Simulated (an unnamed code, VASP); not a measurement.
# Two plane-wave programs on TlV

```xyz
2
Lattice="2.9616 0.0000 0.0000 0.0000 2.9616 0.0000 0.0000 0.0000 4.2214" Properties=species:S:1:pos:R:3 pbc="T T T"
V     0.0000    0.0000    0.0000
Tl    1.4808    1.4808    2.1107
```

Alike in both runs: functional PBE; k mesh 18 × 18 × 14; occupations gaussian, width 0.1 eV; no spin polarisation.

The unnamed code relaxed the structure, and its values are those at the end. VASP's run is a single point on that final structure, the one shown.

|  | VASP | unnamed code |
| --- | --- | --- |
| version | VASP 6.6.1 | unnamed code |
| potentials or method | VASP PAW PBE potentials, release 64 (V_sv, Tl_d) | scalar-relativistic, plane waves, PAW |
| plane-wave cutoff (eV) | 520 | 420 |
| valence electrons in the cell | 26 | 26 |

VASP gave:

- gap on the k mesh at the Fermi level (eV): none
- pressure (GPa): 0.1

Problem. Which values does the unnamed code return?

Solution. gap on the k mesh at the Fermi level (eV): none; pressure (GPa): 0.0.

A gap of «none» marks a metal or a gap that the smearing closes.

Neither program's run includes spin-orbit coupling.

Cost of the runs:

- unnamed code: 29 s of wall time on 1 thread of an Intel Xeon 6975P-C (Granite Rapids), started by `dft run input.yaml --threads 1 --pin off --max-ram 2560MiB --backend cpu --events-out ev --progress --plain --runs-dir out`.

Each run was timed once on a host shared with other jobs, which can slow it. The unnamed code's time covers its whole relaxation, of 4 steps. The unnamed code was a development build.
